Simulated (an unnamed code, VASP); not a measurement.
## As in VASP and in the unnamed code

INCAR

```
SYSTEM = As
PREC = Accurate
ENCUT = 500
EDIFF = 1E-6
ISMEAR = -1
SIGMA = 0.2
LREAL = .False.
LASPH = .True.
NELM = 120
ALGO = Normal
ISIF = 2
LWAVE = .False.
LCHARG = .False.
GGA = CA
NBANDS = 12
GGA_COMPAT = .False.
```

Contents of KPOINTS:

```
Automatic mesh
0
Gamma
  10 10 10
  0 0 0
```

File POSCAR:

```
As
1.0
    1.8799878575      1.0854114956      3.3276505507
   -1.8799878575      1.0854114956      3.3276505507
    0.0000000000     -2.1708229912      3.3276505507
As
2
Direct
    0.7695128170      0.7695128170      0.7695128170
    0.2304871830      0.2304871830      0.2304871830
```

Input for the unnamed code:

```yaml
crystal:
  lattice:
    - [1.8799878575, 1.0854114956, 3.3276505507]
    - [-1.8799878575, 1.0854114956, 3.3276505507]
    - [0.0, -2.1708229912, 3.3276505507]
  atoms:
    - { symbol: As, position: [0.769512817, 0.769512817, 0.769512817] }
    - { symbol: As, position: [0.230487183, 0.230487183, 0.230487183] }
hamiltonian:
  xc: lda
  pseudopotentials:
    kind: paw
    paw:
      As: "pseudopotentials/As.paw"
basis:
  ecutwfc: 420
  fft_grid_basis: typed
kpoints:
  mp_grid: { grid: [10, 10, 10], shift: [0, 0, 0] }
magnetization:
  spin_polarized: false
scf:
  occupations: { method: fermi_dirac, width: 0.2 }
  lower_state_search: "off"
output:
  stress: true
```

Alike in both runs: task single point; functional LDA; k mesh 10 × 10 × 10; occupations fermi-dirac, width 0.2 eV; no spin polarisation.

```csv
,VASP,unnamed code
version,VASP 6.6.1,unnamed code
potentials or method,"VASP PAW LDA potentials, release 64 (As), cutoff 500 eV","plane waves (420 eV) with PAW, scalar-relativistic"
valence electrons in the cell,10,30
```

VASP gave:

* pressure (GPa): 0.5
* traceless stress, the component that is largest in VASP (GPa): 0.08

Task: Which values does the unnamed code return?

Result: Pressure (GPa): 0.0; traceless stress, the component that is largest in VASP (GPa): 0.19.

LDA's correlation is that of Perdew and Zunger in VASP and of Perdew and Wang (1992) in the unnamed code. VASP's potentials hold 10 valence electrons a cell and the unnamed code's 30, so a difference there can come from the potentials and not from the codes.

How long it took:

|  | VASP | unnamed code |
| --- | --- | --- |
| wall time | not given | 2.1 s |
| run on | 1 core | 2 threads |
| processor | Intel Xeon Platinum 8375C (Ice Lake) | Arm Neoverse V1 |
| launch command | `mpirun -np 1 vasp_std > vasp.out` | `dft run input.yaml --threads 2 --pin off --max-ram 5120MiB --backend cpu --events-out ev --progress --plain --runs-dir out` |

Each time is that of a single run on a shared host, so it is rough. A time includes anything else that the run computed. The unnamed code was a development build.
